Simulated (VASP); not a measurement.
Write the native input for VASP 6.6.1 that does the following.

```
Task                   : single point
Functional             : PBE
Potentials or basis    : VASP PAW PBE potentials, release 64 (Nd_3, Sc_sv, Cl), 4f in core
Cutoff                 : 500 eV
k mesh                 : 6 × 6 × 4
Occupations            : gaussian, width 0.1 eV
Spin                   : no spin polarisation
Dipole correction      : no
Mended                 : yes
Further INCAR settings : ALGO = Normal; EDIFF = 1e-06; NBANDS = 32
```

The structure of Nd2ScCl2 lies in POSCAR:

```
Nd2ScCl2
1.0
    4.7605567842      0.0000000000      0.0000000000
   -2.3802783921      4.1227631113      0.0000000000
    0.0000000000      0.0000000000      7.5053614728
Nd Sc Cl
2 1 2
Direct
    0.3333333333      0.6666666667      0.6701672290
    0.6666666667      0.3333333333      0.3298327710
    0.0000000000      0.0000000000      0.0000000000
    0.3333333333      0.6666666667      0.2882267674
    0.6666666667      0.3333333333      0.7117732326
```

The cell was built from a structure type or drawn by symmetry, and may not be a known phase.

One way to write it, as run:

INCAR

```
ALGO = Normal
EDIFF = 1E-6
ENCUT = 500
GGA = PE
GGA_COMPAT = F
ISIF = 2
ISMEAR = 0
LASPH = T
LCHARG = F
LMAXMIX = 6
LREAL = F
LWAVE = F
NBANDS = 32
NELM = 200
PREC = Accurate
SIGMA = 0.1
```

KPOINTS

```
k-points
0
Gamma
  6 6 4
```

Potentials or basis: VASP PAW PBE potentials, release 64 (Nd_3, Sc_sv, Cl), 4f in core.

Command:

```sh
$ cat potpaw_PBE.64/Nd_3/POTCAR potpaw_PBE.64/Sc_sv/POTCAR potpaw_PBE.64/Cl/POTCAR > POTCAR
$ mpirun -np 1 vasp_std > vasp.out
```

Results of the run:

```yaml
Pressure: 0.0 GPa
Largest_force: 0.023 eV/Å
Band_gap_on_the_k_mesh: zero (an odd number of electrons rules out a gap without spin polarisation)
```

Caveat: spin-orbit coupling is left out, which moves the levels of the heavy elements; the 4f electrons are frozen in the core, so they carry no moment and show no levels; an odd number of electrons without spin polarisation forces a metal; a magnetic or distorted state may lie lower; the run has no spin polarisation.

Wall time 66 s on 1 thread of AMD EPYC 9R45 96-Core Processor (Zen 5), with other jobs on the host, peak memory 0.28 GiB.
